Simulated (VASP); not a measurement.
# RaH2 in VASP: a series of runs

Runs on RaH2. Level: PBE. Tasks: single point, relaxation of shape and atoms at fixed volume.

Everything below comes from runs of VASP 6.6.1. Logs are shortened: lines on timing, memory, paths and dates and some standing lists are left out, and cuts for length are marked.

**1. The cell of the first run**

The structure is tetragonal, space group I4/mmm (No. 139). The conventional cell has a = 4.742 Å, b = 4.742 Å, c = 6.693 Å, α = 90.00°, β = 90.00°, γ = 90.00°. Within 3.8 Å of Ra (site symmetry 4/mmm) lie 8 H at 2.90 Å. H (site symmetry -4m2) has 4 Ra at 2.90 Å and 6 H at 3.35 Å within 3.8 Å.

**2. Single point, PBE (25.08 Å³/atom)**

Contents of INCAR:

```
PREC     = Accurate       # precision mode
ENCUT    = 500            # plane-wave cutoff, eV
EDIFF    = 1E-6           # SCF threshold, eV
ISMEAR   = 0              # smearing method
SIGMA    = 0.05           # smearing width, eV
LREAL    = F              # projectors in reciprocal space
LASPH    = T              # aspherical terms in the spheres
NELM     = 120            # most SCF steps
ALGO     = Normal         # electronic algorithm
ISIF     = 2              # what is computed and relaxed
LWAVE    = F              # write WAVECAR
LCHARG   = F              # write CHGCAR
GGA      = PE             # functional
NBANDS   = 13             # bands
GGA_COMPAT= F
```

Contents of KPOINTS:

```
regular mesh
0
Gamma
  8 8 8
```

Contents of POSCAR:

```
RaH2
1.0
   -2.3708944520      2.3708944520      3.3466321145
    2.3708944520     -2.3708944520      3.3466321145
    2.3708944520      2.3708944520     -3.3466321145
Ra H
1 2
Direct
    0.0000000000      0.0000000000      0.0000000000
    0.7500000000      0.2500000000      0.5000000000
    0.2500000000      0.7500000000      0.5000000000
```

Potentials or basis: VASP PAW PBE potentials, release 64 (Ra_sv, H).

Launch:

```bash
$ cat potpaw_PBE.64/Ra_sv/POTCAR potpaw_PBE.64/H/POTCAR > POTCAR
$ mpirun -np 1 vasp_std > vasp.out
```

OUTCAR:

```text
PREC = Accurate
   ENCUT = 500
   EDIFF = 1E-6
   ISMEAR = 0
   LREAL = F
   LASPH = T
   NELM = 120
   ISIF = 2
   GGA = PE

 ion  position               nearest neighbor table
   1  0.000  0.000  0.000-
   2  0.750  0.250  0.500-
   3  0.250  0.750  0.500-

  LATTYP: Found a body centered tetragonal cell.
 ALAT       =     4.7417889040
 C/A-ratio  =     1.4115483343

  Lattice vectors:

 A1 = (  -2.3708944520,   2.3708944520,   3.3466321145)
 A2 = (   2.3708944520,  -2.3708944520,   3.3466321145)
 A3 = (   2.3708944520,   2.3708944520,  -3.3466321145)

Analysis of symmetry for initial positions (statically):
=====================================================================
 Subroutine PRICEL returns:
 Original cell was already a primitive cell.

 Routine SETGRP: Setting up the symmetry group for a
 body centered tetragonal supercell.

 Subroutine GETGRP returns: Found 16 space group operations
 (whereof 16 operations were pure point group operations)
 out of a pool of 16 trial point group operations.

The static configuration has the point symmetry D_4h.

Analysis of symmetry for dynamics (positions and initial velocities):
=====================================================================
 Subroutine PRICEL returns:
 Original cell was already a primitive cell.

 Routine SETGRP: Setting up the symmetry group for a
 body centered tetragonal supercell.

 Subroutine GETGRP returns: Found 16 space group operations
 (whereof 16 operations were pure point group operations)
 out of a pool of 16 trial point group operations.

The dynamic configuration has the point symmetry D_4h.

 Subroutine INISYM returns: Found 16 space group operations
 (whereof 16 operations are pure point group operations),
 and found     1 'primitive' translations

----------------------------------------------------------------------------------------

                                     Primitive cell

  volume of cell :      75.2476

  direct lattice vectors                    reciprocal lattice vectors
    -2.370894452  2.370894452  3.346632115     0.000000000  0.210890873  0.149403933
     2.370894452 -2.370894452  3.346632115     0.210890873  0.000000000  0.149403933
     2.370894452  2.370894452 -3.346632115     0.210890873  0.210890873  0.000000000

  length of vectors
     4.737322821  4.737322821  4.737322821     0.258450180  0.258450180  0.298244732

  position of ions in fractional coordinates (direct lattice)
     0.000000000  0.000000000  0.000000000
     0.750000000  0.250000000  0.500000000
     0.250000000  0.750000000  0.500000000

  ion indices of the primitive-cell ions
   primitive index   ion index
                 1           1
                 2           2
                 3           3

----------------------------------------------------------------------------------------

 KPOINTS: regular mesh

Automatic generation of k-mesh.
 Grid dimensions read from file:
 generate k-points for:    8    8    8

 Generating k-lattice:

  Cartesian coordinates                     Fractional coordinates (reciprocal lattice)
     0.000000000  0.026361359  0.018675492     0.125000000  0.000000000  0.000000000
     0.026361359  0.000000000  0.018675492     0.000000000  0.125000000  0.000000000
     0.026361359  0.026361359  0.000000000     0.000000000  0.000000000  0.125000000

  Length of vectors
     0.032306272  0.032306272  0.037280592

  Shift w.r.t. Gamma in fractional coordinates (k-lattice)
     0.000000000  0.000000000  0.000000000

 Subroutine IBZKPT returns following result:
 ===========================================

 Found     59 irreducible k-points:

 Following reciprocal coordinates:
            Coordinates               Weight
  0.000000  0.000000  0.000000      1.000000
  0.125000 -0.000000  0.000000      8.000000
  0.250000 -0.000000  0.000000      8.000000
  0.375000 -0.000000  0.000000      8.000000
  0.500000 -0.000000  0.000000      4.000000
  0.125000  0.125000  0.000000      8.000000
[... 16 lines left out ...]
  0.250000  0.125000  0.125000     16.000000
  0.375000  0.125000  0.125000      8.000000
 [... further k-points ...]
   k-points           NKPTS =     59   k-points in BZ     NKDIM =     59   number of bands    NBANDS=     13
   number of dos      NEDOS =    301   number of ions     NIONS =      3
   total plane-waves  NPLWV =  46656
   dimension x,y,z NGX =    36 NGY =   36 NGZ =   36
   dimension x,y,z NGXF=    72 NGYF=   72 NGZF=   72
   ions per type =               1   2
   NGX,Y,Z   is equivalent  to a cutoff of  12.63, 12.63, 12.63 a.u.
   NGXF,Y,Z  is equivalent  to a cutoff of  25.27, 25.27, 25.27 a.u.
 SYSTEM =  unknown system
   PREC   = accura    normal or accurate (medium, high low for compatibility)
   ISTART =      0    job   : 0-new  1-cont  2-samecut
   ICHARG =      2    charge: 1-file 2-atom 10-const
   ISPIN  =      1    spin polarized calculation?
   LNONCOLLINEAR =      F non collinear calculations
   LSORBIT =      F    spin-orbit coupling
   LASPH  =      T    aspherical Exc in radial PAW
   ENCUT  =  500.0 eV  36.75 Ry    6.06 a.u.   8.64  8.64  8.64*2*pi/ulx,y,z
   NELM   =    120;   NELMIN=  2; NELMDL= -5     # of ELM steps
   EDIFF  = 0.1E-05   stopping-criterion for ELM
   LREAL  =      F    real-space projection
   EDIFFG = 0.1E-04   stopping-criterion for IOM
   NSW    =      0    number of steps for IOM
   IBRION =     -1    ionic relax: 0-MD 1-quasi-New 2-CG
   NFREE  =      0    steps in history (QN), initial steepest desc. (CG)
   ISIF   =      2    stress and relaxation
   ISYM   =      2    0-nonsym 1-usesym 2-fastsym
   POTIM  = 0.5000    time-step for ionic-motion
   TEBEG  =    0.0;   TEEND  =   0.0 temperature during run
   PSTRESS=    0.0 pullay stress
   NELECT =      12.0000    total number of electrons
   NUPDOWN=      -1.0000    fix difference up-down
   EMIN   =  10.00;   EMAX   =-10.00  energy-range for DOS
[... 5 lines left out ...]
     AMIX     =   0.40;   BMIX     =  1.00
     AMIX_MAG =   1.60;   BMIX_MAG =  1.00
  volume/ion in A,a.u.               =      25.08       169.27
  Fermi-wavevector in a.u.,A,eV,Ry     =   0.887778  1.677657 10.723432  0.788150
  Thomas-Fermi vector in A             =   2.009121
   LORBIT       =      0    0 simple, 1 ext, 2 COOP (PROOUT), +10 PAW based schemes
   GGA     = PE    functional components
   LHFCALC =     F    Hartree Fock is set to
   AEXX    =    0.0000 exact exchange contribution
   IVDW    =     0    specifies the selected vdW correction
   LEPSILON=     F    determine dielectric tensor
   LRPA    =     F    only Hartree local field effects (RPA)
 non-spin polarized calculation
 Gauss-broadening in eV      SIGMA  =   0.05
  energy-cutoff  :      500.00
  volume of cell :       75.25
 maximum number of plane-waves:      1928
   NGX = 17   NGY = 17   NGZ = 17

 number of electron      11.9999998 magnetization

 Free energy of the ion-electron system (eV)
  ---------------------------------------------------
  ext. energy  EPLUGINS =         0.00000000
  ---------------------------------------------------
  free energy    TOTEN  =        -9.21817463 eV

  energy without entropy =       -9.21817463  energy(sigma->0) =       -9.21817463

 E-fermi :   0.8046     XC(G=0):  -7.4498

 val. band max:        0.5690116901   @ k =   0.0000   0.0000   0.0000
 cond. band min:       2.2068524665   @ k =   0.5000   0.5000   0.0000
 fundamental gap:      1.6378407763
 Fermi energy:         0.8046464667

 k-point     1 :       0.0000    0.0000    0.0000
  band No.  band energies     occupation
      1     -28.1217      2.00000
      2      -9.6378      2.00000
      3      -9.6368      2.00000
      4      -9.6368      2.00000
      5      -2.6169      2.00000
      6       0.5690      2.00000
      7       4.4999      0.00000
      8       4.4999      0.00000
      9       4.5097      0.00000
     10       6.5198      0.00000
     11       6.5368      0.00000
     12       7.8380      0.00000
     13       8.4415      0.00000

 k-point     2 :       0.1250   -0.0000    0.0000
  band No.  band energies     occupation
      1     -28.1190      2.00000
      2      -9.7238      2.00000
      3      -9.6466      2.00000
      4      -9.6461      2.00000
      5      -2.3829      2.00000
      6       0.3311      2.00000
      7       4.6130      0.00000
      8       4.6201      0.00000
      9       4.9883      0.00000
     10       6.2644      0.00000
     11       6.2778      0.00000
     12       7.0851      0.00000
     13       8.9421      0.00000

 k-point     3 :       0.2500   -0.0000    0.0000
  band No.  band energies     occupation
      1     -28.1125      2.00000
      2      -9.9189      2.00000
      3      -9.6686      2.00000
      4      -9.6685      2.00000
      5      -1.8492      2.00000
      6      -0.0162      2.00000
      7       4.7346      0.00000
      8       4.7451      0.00000
      9       5.6205      0.00000
     10       6.2025      0.00000
     11       6.2082      0.00000
     12       6.9656      0.00000
     13       9.7343      0.00000
[... 305 lines left out ...]
 k-point    23 :       0.2500    0.1250    0.1250
  band No.  band energies     occupation
      1     -28.1025      2.00000
      2     -10.0597      2.00000
      3      -9.8264      2.00000
      4      -9.7251      2.00000
      5      -0.9576      2.00000
      6      -0.2983      2.00000
      7       3.6346      0.00000
      8       5.0953      0.00000
      9       5.9680      0.00000
     10       6.9325      0.00000
     11       7.4706      0.00000
     12       8.1139      0.00000
     13       8.9246      0.00000

 k-point    24 :       0.3750    0.1250    0.1250
  band No.  band energies     occupation
      1     -28.1003      2.00000
      2     -10.0955      2.00000
      3      -9.8502      2.00000
      4      -9.7387      2.00000
      5      -0.9333      2.00000
      6      -0.1055      2.00000
      7       3.5804      0.00000
      8       4.9188      0.00000
      9       5.9710      0.00000
     10       7.3130      0.00000
     11       7.6188      0.00000
     12       7.7813      0.00000
     13       9.5237      0.00000

 [... further k-points ...]

------------------------ aborting loop because EDIFF is reached ----------------------------------------

  FORCE on cell =-STRESS in cart. coord.  units (eV):
  Direction    XX          YY          ZZ          XY          YZ          ZX
  --------------------------------------------------------------------------------------
  -------------------------------------------------------------------------------------
  Total       -0.2714507     -0.2714507     -0.2454717      0.0000000      0.0000000      0.0000000
  in kB       -5.7797512     -5.7797512     -5.2266040      0.0000000      0.0000000      0.0000000
  external PRESSURE =      -5.5953688 kB  Pullay stress =       0.0000000 kB

 VOLUME and BASIS-vectors are now :
 -----------------------------------------------------------------------------
  energy-cutoff  :      500.00
  volume of cell :       75.25
      direct lattice vectors                 reciprocal lattice vectors
    -2.370894452  2.370894452  3.346632115     0.000000000  0.210890873  0.149403933
     2.370894452 -2.370894452  3.346632115     0.210890873  0.000000000  0.149403933
     2.370894452  2.370894452 -3.346632115     0.210890873  0.210890873  0.000000000

 POSITION                                       TOTAL-FORCE (eV/Angst)
 -----------------------------------------------------------------------------------
      0.00000      0.00000      0.00000        -0.000000     -0.000000     -0.000000
      0.00000      2.37089      1.67332         0.000000     -0.000000      0.000000
      2.37089      0.00000      1.67332        -0.000000      0.000000     -0.000000
 -----------------------------------------------------------------------------------
    total drift:                               -0.000000      0.000000      0.000000

  FREE ENERGIE OF THE ION-ELECTRON SYSTEM (eV)
  ---------------------------------------------------
  free  energy   TOTEN  =        -9.2181746265 eV

  energy  without entropy=       -9.2181746265  energy(sigma->0) =       -9.21817463
```

Wall time 68 s (1 thread of Intel Xeon 8259CL, shared host); peak memory 0.25 GiB.

Results:

| Item | Value |
| --- | --- |
| Free energy | -9.2182 eV |
| Pressure | -0.6 GPa |
| Band gap on the k mesh | 1.64 eV (least direct gap 2.06 eV) |

Levels at points of the mesh, in eV from the valence-band top:
| k point | band 2 | band 3 | band 4 | band 5 | band 6 | band 7 | band 8 | band 9 | band 10 | band 11 |
| --- | --- | --- | --- | --- | --- | --- | --- | --- | --- | --- |
| (0.00, 0.00, 0.00) | -10.21 | -10.21 | -10.21 | -3.19 | 0.00 | 3.93 | 3.93 | 3.94 | 5.95 | 5.97 |
| (0.50, 0.00, 0.00) | -10.74 | -10.27 | -10.27 | -2.00 | -0.37 | 3.96 | 3.98 | 4.97 | 6.53 | 7.19 |
| (0.50, 0.50, 0.00) | -10.74 | -10.37 | -10.37 | -1.47 | -0.42 | 1.64 | 6.59 | 6.60 | 7.34 | 7.42 |
| (0.50, 0.50, 0.50) | -10.74 | -10.37 | -10.37 | -1.48 | -0.42 | 1.64 | 6.59 | 6.59 | 7.34 | 7.42 |

Caveat: spin-orbit coupling is left out, which moves the levels of the heavy elements.

**3. Single point, PBE (25.79 Å³/atom)**

This run uses another cell than the first one, of 25.79 Å³/atom.

Contents of INCAR:

```
PREC = Accurate
ENCUT = 500
EDIFF = 1E-6
ISMEAR = 0
SIGMA = 0.05
LREAL = False
LASPH = True
NELM = 120
ALGO = Normal
ISIF = 2
LWAVE = False
LCHARG = False
GGA = PE
NBANDS = 13
GGA_COMPAT = False
```

KPOINTS is that of step 2.

Contents of POSCAR:

```
RaH2
1.0
   -2.3928484275      2.3928484275      3.3776212121
    2.3928484275     -2.3928484275      3.3776212121
    2.3928484275      2.3928484275     -3.3776212121
Ra H
1 2
Direct
    0.0000000000      0.0000000000      0.0000000000
    0.7500000000      0.2500000000      0.5000000000
    0.2500000000      0.7500000000      0.5000000000
```

Potentials or basis: VASP PAW PBE potentials, release 64 (Ra_sv, H).

Launch:

```bash
$ cat potpaw_PBE.64/Ra_sv/POTCAR potpaw_PBE.64/H/POTCAR > POTCAR
$ mpirun -np 1 vasp_std > vasp.out
```

OUTCAR:

```text
PREC = Accurate
   ENCUT = 500
   EDIFF = 1E-6
   ISMEAR = 0
   LREAL = False
   LASPH = True
   NELM = 120
   ISIF = 2
   GGA = PE

 ion  position               nearest neighbor table
   1  0.000  0.000  0.000-
   2  0.750  0.250  0.500-
   3  0.250  0.750  0.500-

  LATTYP: Found a body centered tetragonal cell.
 ALAT       =     4.7856968550
 C/A-ratio  =     1.4115483343

  Lattice vectors:

 A1 = (  -2.3928484275,   2.3928484275,   3.3776212121)
 A2 = (   2.3928484275,  -2.3928484275,   3.3776212121)
 A3 = (   2.3928484275,   2.3928484275,  -3.3776212121)

Analysis of symmetry for initial positions (statically):
=====================================================================
 Subroutine PRICEL returns:
 Original cell was already a primitive cell.

 Routine SETGRP: Setting up the symmetry group for a
 body centered tetragonal supercell.

 Subroutine GETGRP returns: Found 16 space group operations
 (whereof 16 operations were pure point group operations)
 out of a pool of 16 trial point group operations.

The static configuration has the point symmetry D_4h.
[... 176 lines left out ...]
      5      -2.6700      2.00000
      6       0.4576      2.00000
      7       4.3730      0.00000
      8       4.3730      0.00000
      9       4.3826      0.00000
     10       6.3368      0.00000
     11       6.3534      0.00000
     12       7.6251      0.00000
     13       8.3089      0.00000
[... 354 lines left out ...]
  band No.  band energies     occupation
      1     -28.2241      2.00000
      2     -10.2030      2.00000
      3      -9.9785      2.00000
      4      -9.8772      2.00000
      5      -1.0219      2.00000
      6      -0.2345      2.00000
      7       3.4815      0.00000
      8       4.7718      0.00000
      9       5.7828      0.00000
     10       7.1310      0.00000
     11       7.4389      0.00000
     12       7.5443      0.00000
     13       9.2468      0.00000

 [... further k-points ...]

------------------------ aborting loop because EDIFF is reached ----------------------------------------

  FORCE on cell =-STRESS in cart. coord.  units (eV):
  Direction    XX          YY          ZZ          XY          YZ          ZX
  --------------------------------------------------------------------------------------
  -------------------------------------------------------------------------------------
  Total       -1.0122261     -1.0122261     -0.9851034      0.0000000      0.0000000      0.0000000
  in kB      -20.9646109    -20.9646109    -20.4028621      0.0000000      0.0000000      0.0000000
  external PRESSURE =     -20.7773613 kB  Pullay stress =       0.0000000 kB

 VOLUME and BASIS-vectors are now :
 -----------------------------------------------------------------------------
  energy-cutoff  :      500.00
  volume of cell :       77.36
      direct lattice vectors                 reciprocal lattice vectors
    -2.392848428  2.392848428  3.377621212     0.000000000  0.208955985  0.148033177
     2.392848428 -2.392848428  3.377621212     0.208955985  0.000000000  0.148033177
     2.392848428  2.392848428 -3.377621212     0.208955985  0.208955985  0.000000000

 POSITION                                       TOTAL-FORCE (eV/Angst)
 -----------------------------------------------------------------------------------
      0.00000      0.00000      0.00000        -0.000000      0.000000      0.000000
      0.00000      2.39285      1.68881         0.000000     -0.000000     -0.000000
      2.39285      0.00000      1.68881        -0.000000      0.000000     -0.000000
 -----------------------------------------------------------------------------------
    total drift:                               -0.000000      0.000000      0.000000

  FREE ENERGIE OF THE ION-ELECTRON SYSTEM (eV)
  ---------------------------------------------------
  free  energy   TOTEN  =        -9.1941447385 eV

  energy  without entropy=       -9.1941447385  energy(sigma->0) =       -9.19414474
```

Wall time 3.1 min (1 thread of Intel Xeon 8259CL, shared host); peak memory 0.26 GiB.

What came out:

- Free energy: -9.1941 eV
- Pressure: -2.1 GPa
- Band gap on the k mesh: 1.68 eV (least direct gap 2.14 eV)

Levels at points of the mesh, in eV from the valence-band top:
```
           k point  band 2  band 3  band 4  band 5  band 6  band 7  band 8  band 9  band 10  band 11
(0.00, 0.00, 0.00)  -10.24  -10.24  -10.24   -3.13    0.00    3.92    3.92    3.92     5.88     5.90
(0.50, 0.00, 0.00)  -10.73  -10.30  -10.30   -1.96   -0.41    3.95    3.96    4.96     6.38     7.08
(0.50, 0.50, 0.00)  -10.73  -10.39  -10.39   -1.43   -0.47    1.68    6.51    6.52     7.21     7.24
(0.50, 0.50, 0.50)  -10.73  -10.39  -10.39   -1.43   -0.46    1.68    6.51    6.51     7.22     7.23
```

Caveat: spin-orbit coupling is left out, which moves the levels of the heavy elements. A k mesh can miss the band edges.

(Continued in part 2 of 2.)
